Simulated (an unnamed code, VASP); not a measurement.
CdTe: VASP beside the unnamed code

```xyz
4
Lattice="4.1168 0.0000 0.0000 -2.0584 3.5653 0.0000 0.0000 0.0000 9.4264" Properties=species:S:1:pos:R:3 pbc="T T T"
Cd    0.0000    0.0000    2.0973
Cd    0.0000    0.0000    7.3291
Te    0.0000    0.0000    0.0000
Te    0.0000    0.0000    4.7132
```

Alike in both runs: task relaxation of cell and atoms; functional PBE; k mesh 6 × 6 × 2; occupations gaussian, width 0.1 eV; no spin polarisation.

|  | VASP | unnamed code |
| --- | --- | --- |
| version | VASP 6.6.1 | unnamed code |
| potentials or method | VASP PAW PBE potentials, release 64 (Cd, Te), cutoff 600 eV | scalar-relativistic, plane waves, PAW |
| valence electrons in the cell | 36 | 72 |

```csv
,VASP,unnamed code,unnamed code less VASP
"gap on the k mesh at the Fermi level, each at its own relaxed structure (eV)",none,none,-
relaxed volume (Å³/atom),40.18,42.26,+2.080
relaxed cell length with the largest relative difference (Å),4.112,4.235,+0.1231
```

A gap of «none» marks a metal or a gap that the smearing closes. One of these differences is far larger than is usual between the two programs; its cause wasn't traced. VASP's potentials hold 36 valence electrons a cell and the unnamed code's 72, so a difference there can come from the potentials and not from the codes.

Spin-orbit coupling is off throughout. Noted on VASP's run: the volume moved by over 15 %.

Run times:

|  | VASP | unnamed code |
| --- | --- | --- |
| wall time | not given | 121 s |
| run on | 1 core | 1 thread |
| processor | Intel Xeon 6975P-C (Granite Rapids) | Intel Xeon at 2.5 GHz (Skylake/Cascade Lake) |
| launch command | `mpirun -np 1 vasp_std > vasp.out` | `dft run input.yaml --threads 1 --pin off --max-ram 2560MiB --backend cpu --events-out ev --progress --plain --runs-dir out` |

Each run was timed once on a host shared with other jobs, which can slow it. The unnamed code's time covers its whole relaxation, of 9 steps. The unnamed code was a development build.
